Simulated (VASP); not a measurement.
# InGa2N3 (Cmc2_1) in VASP: electric field gradients with PBEsol

Aim: the electric field gradients of InGa2N3 with PBEsol.

Program: VASP 6.6.1. These are calculated values, not measurements. Logs are shortened: lines on timing, memory, paths and dates and some standing lists are left out, and cuts for length are marked.

**1. The cell of the first run**

The structure is orthorhombic, space group Cmc2_1 (No. 36). Conventional cell: a = 9.906 Å, b = 5.714 Å, c = 5.336 Å, α = 90.00°, β = 90.00°, γ = 90.00°. Within 2.8 Å of In (site symmetry m) lie 4 N at 2.15 to 2.16 Å. Ga (site symmetry 1) has 4 N at 1.95 to 1.96 Å within 2.6 Å. Within 2.6 Å of N (site symmetry 1) lie 3 Ga at 1.95 to 1.96 Å and 1 In at 2.15 Å. N (site symmetry m) has 2 Ga at 1.95 Å and 2 In at 2.16 Å within 2.6 Å.

**2. Electric field gradients, PBEsol**

Input file INCAR:

```
ALGO = Normal
EDIFF = 1E-8
ENCUT = 520
GGA = PS
ISIF = 2
ISMEAR = 0
LASPH = T
LCHARG = F
LEFG = T
LREAL = F
LWAVE = F
NBANDS = 66
NELM = 60
PREC = Accurate
SIGMA = 0.01
```

Input file KPOINTS:

```
k-points
0
Gamma
  6 6 6
```

Input file POSCAR:

```
InGa2N3
1.0
    4.9530129960     -2.8568682242      0.0000000000
    4.9530129960      2.8568682242      0.0000000000
    0.0000000000      0.0000000000      5.3355942538
In Ga N
2 4 6
Direct
    0.3252227421      0.6747772579      0.9897489538
    0.6747772579      0.3252227421      0.4897489538
    0.0069945022      0.3338844487      0.9926402251
    0.6661155513      0.9930054978      0.9926402251
    0.9930054978      0.6661155513      0.4926402251
    0.3338844487      0.0069945022      0.4926402251
    0.0264767014      0.3336441488      0.3589520516
    0.6663558512      0.9735232986      0.3589520516
    0.9735232986      0.6663558512      0.8589520516
    0.3336441488      0.0264767014      0.8589520516
    0.3078788721      0.6921211279      0.3950674927
    0.6921211279      0.3078788721      0.8950674927
```

Potentials or basis: VASP PAW PBE potentials, release 64 (In_d, Ga_d, N).

Command:

```console
$ cat potpaw_PBE.64/In_d/POTCAR potpaw_PBE.64/Ga_d/POTCAR potpaw_PBE.64/N/POTCAR > POTCAR
$ mpirun -np 1 vasp_std > vasp.out
```

OUTCAR:

```text
EDIFF = 1E-8
   ENCUT = 520
   GGA = PS
   ISIF = 2
   ISMEAR = 0
   LASPH = T
   LREAL = F
   NELM = 60
   PREC = Accurate

 ion  position               nearest neighbor table
   1  0.325  0.675  0.990-   9 2.15  10 2.15  12 2.16  11 2.16   3 3.26   4 3.26   4 3.27   3 3.27
                             6 3.28   5 3.28   6 3.30   5 3.30   2 3.33   2 3.33   4 3.37   3 3.37
   2  0.675  0.325  0.490-   7 2.15   8 2.15  11 2.16  12 2.16   6 3.26   5 3.26   6 3.27   5 3.27
                             4 3.28   3 3.28   4 3.30   3 3.30   1 3.33   1 3.33   6 3.37   5 3.37
   3  0.007  0.334  0.993-   9 1.95  10 1.95  12 1.95   7 1.96   1 3.26   1 3.27   2 3.28   2 3.30
                             1 3.37
   4  0.666  0.993  0.993-  10 1.95   9 1.95  12 1.95   8 1.96   1 3.26   1 3.27   2 3.28   2 3.30
                             1 3.37
   5  0.993  0.666  0.493-   7 1.95   8 1.95  11 1.95   9 1.96   2 3.26   2 3.27   1 3.28   1 3.30
                             2 3.37
   6  0.334  0.007  0.493-   8 1.95   7 1.95  11 1.95  10 1.96   2 3.26   2 3.27   1 3.28   1 3.30
                             2 3.37
   7  0.026  0.334  0.359-   5 1.95   6 1.95   3 1.96   2 2.15
   8  0.666  0.974  0.359-   6 1.95   5 1.95   4 1.96   2 2.15
   9  0.974  0.666  0.859-   3 1.95   4 1.95   5 1.96   1 2.15
  10  0.334  0.026  0.859-   4 1.95   3 1.95   6 1.96   1 2.15
  11  0.308  0.692  0.395-   5 1.95   6 1.95   2 2.16   1 2.16
  12  0.692  0.308  0.895-   3 1.95   4 1.95   1 2.16   2 2.16

  LATTYP: Found a base centered orthorhombic cell.
 ALAT       =     5.7137364484
 B/A-ratio  =     1.7337211965
 C/A-ratio  =     0.9338187545

  Lattice vectors:

 A1 = (  -4.9530129960,  -2.8568682242,   0.0000000000)
 A2 = (   4.9530129960,  -2.8568682242,   0.0000000000)
 A3 = (   0.0000000000,   0.0000000000,   5.3355942538)

Analysis of symmetry for initial positions (statically):
=====================================================================
 Subroutine PRICEL returns:
 Original cell was already a primitive cell.

 Routine SETGRP: Setting up the symmetry group for a
 base centered orthorhombic supercell.

 Subroutine GETGRP returns: Found  4 space group operations
 (whereof  2 operations were pure point group operations)
 out of a pool of  8 trial point group operations.

The static configuration has the point symmetry C_1h.
 The point group associated with its full space group is C_2v.

Analysis of symmetry for dynamics (positions and initial velocities):
=====================================================================
[... 1862 lines left out ...]
     0.000000000  0.000000000  5.335594254     0.000000000  0.000000000  0.187420548

 POSITION                                       TOTAL-FORCE (eV/Angst)
 -----------------------------------------------------------------------------------
      4.95301      0.99863      5.28090        -0.000000     -0.001771     -0.002679
      4.95301     -0.99863      2.61310        -0.000000      0.001771     -0.002679
      1.68838      0.93388      5.29633        -0.002070      0.001184     -0.001574
      8.21765      0.93388      5.29633         0.002070      0.001184     -0.001574
      8.21765     -0.93388      2.62853         0.002070     -0.001184     -0.001574
      1.68838     -0.93388      2.62853        -0.002070     -0.001184     -0.001574
      1.78368      0.87754      1.91522         0.021905     -0.011822     -0.007053
      8.12234      0.87754      1.91522        -0.021905     -0.011822     -0.007053
      8.12234     -0.87754      4.58302        -0.021905      0.011822     -0.007053
      1.78368     -0.87754      4.58302         0.021905      0.011822     -0.007053
      4.95301      1.09773      2.10792        -0.000000      0.027527      0.019933
      4.95301     -1.09773      4.77572        -0.000000     -0.027527      0.019933
 -----------------------------------------------------------------------------------
    total drift:                                0.000000     -0.000000     -0.002973

  FREE ENERGIE OF THE ION-ELECTRON SYSTEM (eV)
  ---------------------------------------------------
  free  energy   TOTEN  =       -75.5635486145 eV

  energy  without entropy=      -75.5635486145  energy(sigma->0) =      -75.56354861

 Electric field gradients (V/A^2)
---------------------------------------------------------------------
 ion       V_xx      V_yy      V_zz      V_xy      V_xz      V_yz
---------------------------------------------------------------------
   1     -13.106    -7.421    20.527     0.000     0.000     6.377
   2     -13.106    -7.421    20.527     0.000     0.000    -6.377
   3      -1.759    -1.324     3.083     0.101     2.916    -0.558
   4      -1.759    -1.324     3.083    -0.101    -2.916    -0.558
   5      -1.759    -1.324     3.083     0.101    -2.916     0.558
   6      -1.759    -1.324     3.083    -0.101     2.916     0.558
   7       0.825    -1.447     0.622    -1.184    -2.028     0.989
   8       0.825    -1.447     0.622     1.184     2.028     0.989
   9       0.825    -1.447     0.622    -1.184     2.028    -0.989
  10       0.825    -1.447     0.622     1.184    -2.028    -0.989
  11      -1.295     2.902    -1.607    -0.000     0.000    -0.680
  12      -1.295     2.902    -1.607    -0.000     0.000     0.680
---------------------------------------------------------------------

 Electric field gradients after diagonalization (V/A^2)
 (convention: |V_zz| > |V_xx| > |V_yy|)
----------------------------------------------------------------------
 ion       V_xx      V_yy      V_zz     asymmetry (V_yy - V_xx)/ V_zz
----------------------------------------------------------------------
   1     -13.106    -8.807    21.914       0.196
   2     -13.106    -8.807    21.914       0.196
   3      -3.187    -1.302     4.489       0.420
   4      -3.187    -1.302     4.489       0.420
   5      -3.187    -1.302     4.489       0.420
   6      -3.187    -1.302     4.489       0.420
   7      -1.964    -1.293     3.258       0.206
   8      -1.964    -1.293     3.258       0.206
   9      -1.964    -1.293     3.258       0.206
  10      -1.964    -1.293     3.258       0.206
  11      -1.708    -1.295     3.002       0.138
  12      -1.708    -1.295     3.002       0.138
----------------------------------------------------------------------

           NMR quadrupolar parameters

 Cq : quadrupolar parameter    Cq=e*Q*V_zz/h
 eta: asymmetry parameters     (V_yy - V_xx)/ V_zz
 Q  : nuclear electric quadrupole moment in mb (millibarn)
----------------------------------------------------------------------
 ion       Cq(MHz)       eta       Q (mb)
----------------------------------------------------------------------
   1       0.053       0.196       1.000
   2       0.053       0.196       1.000
   3       0.011       0.420       1.000
   4       0.011       0.420       1.000
   5       0.011       0.420       1.000
   6       0.011       0.420       1.000
   7       0.008       0.206       1.000
   8       0.008       0.206       1.000
   9       0.008       0.206       1.000
  10       0.008       0.206       1.000
  11       0.007       0.138       1.000
  12       0.007       0.138       1.000
----------------------------------------------------------------------
```

stdout:

```text
POSCAR found type information on POSCAR InGaN
 POSCAR found :  3 types and      12 ions
 scaLAPACK will be used
 -----------------------------------------------------------------------------
|                                                                             |
|                                                                             |
|     You enforced a specific xc type in the INCAR file but a different       |
|     I HOPE YOU KNOW WHAT YOU ARE DOING!                                     |
|                                                                             |
 -----------------------------------------------------------------------------

 LDA part: xc-table for (Slater+PW92), standard interpolation
 POSCAR, INCAR and KPOINTS ok, starting setup
 FFT: planning ... GRIDC
 FFT: planning ... GRID_SOFT
 FFT: planning ... GRID
 WAVECAR not read
 entering main loop
ion   1

ion   2

ion   3
     0.0000481     0.0003887     0.0007349     0.0096212     0.0132313    -0.0015439
     0.0000628     0.0003887     0.0007349     0.0096212     0.0132313    -0.0015439
     0.0000820     0.0003887     0.0007349     0.0096212     0.0132313    -0.0015439
     0.0001070     0.0003887     0.0007349     0.0096212     0.0132313    -0.0015439
[... 83 lines left out ...]
ion  11

ion  12
```

Wall time 15 min (1 thread of Intel Xeon Platinum 8259CL at 2.50GHz (Skylake/Cascade Lake), shared host); peak memory 0.56 GiB.

Results:

- Free energy: -75.5635 eV
- Pressure: 0.0 GPa
- Largest force: 0.034 eV/Å
- Band gap on the k mesh: 1.00 eV
- Largest electric field gradient by atom: In +21.9; Ga +4.5; N +3.3, +3.0 (each value once) V/Å²

Forces in eV/Å, atoms in the order of the input:
```
In   0.000 -0.002 -0.003
In   0.000  0.002 -0.003
Ga  -0.002  0.001 -0.002
Ga   0.002  0.001 -0.002
Ga   0.002 -0.001 -0.002
Ga  -0.002 -0.001 -0.002
N    0.022 -0.012 -0.007
N   -0.022 -0.012 -0.007
N   -0.022  0.012 -0.007
N    0.022  0.012 -0.007
N    0.000  0.028  0.020
N    0.000 -0.028  0.020
```

Levels at points of the mesh, in eV from the valence-band top:
```tsv
k point	band 52	band 53	band 54	band 55	band 56	band 57
(0.00, 0.00, 0.00)	-0.05	0.00	0.00	1.00	3.53	5.04
(0.50, 0.00, 0.00)	-0.86	-0.84	-0.78	3.72	3.97	4.91
(0.50, 0.50, 0.00)	-0.83	-0.80	-0.68	3.60	4.27	4.43
(0.00, 0.00, 0.50)	-0.50	-0.48	-0.48	3.38	3.38	5.75
(0.50, 0.00, 0.50)	-1.47	-1.21	-1.21	3.90	3.90	4.81
(0.50, 0.50, 0.50)	-1.45	-1.29	-1.29	4.00	4.00	4.76
```

Electric field gradients, principal values (V/Å²):
```tsv
atom	least	middle	greatest (by size)
1 In	-8.807	-13.106	21.914
2 In	-8.807	-13.106	21.914
3 Ga	-1.302	-3.187	4.489
4 Ga	-1.302	-3.187	4.489
5 Ga	-1.302	-3.187	4.489
6 Ga	-1.302	-3.187	4.489
7 N	-1.293	-1.964	3.258
8 N	-1.293	-1.964	3.258
9 N	-1.293	-1.964	3.258
10 N	-1.293	-1.964	3.258
11 N	-1.295	-1.708	3.002
12 N	-1.295	-1.708	3.002
```

Caveat: without QUAD_EFG the Cq values of the log hold for a quadrupole moment of 1 mb, not for the nuclei; the PAW data sets were made with another functional, which shifts forces and pressure a little; spin-orbit coupling is left out, which moves the levels of the heavy elements.
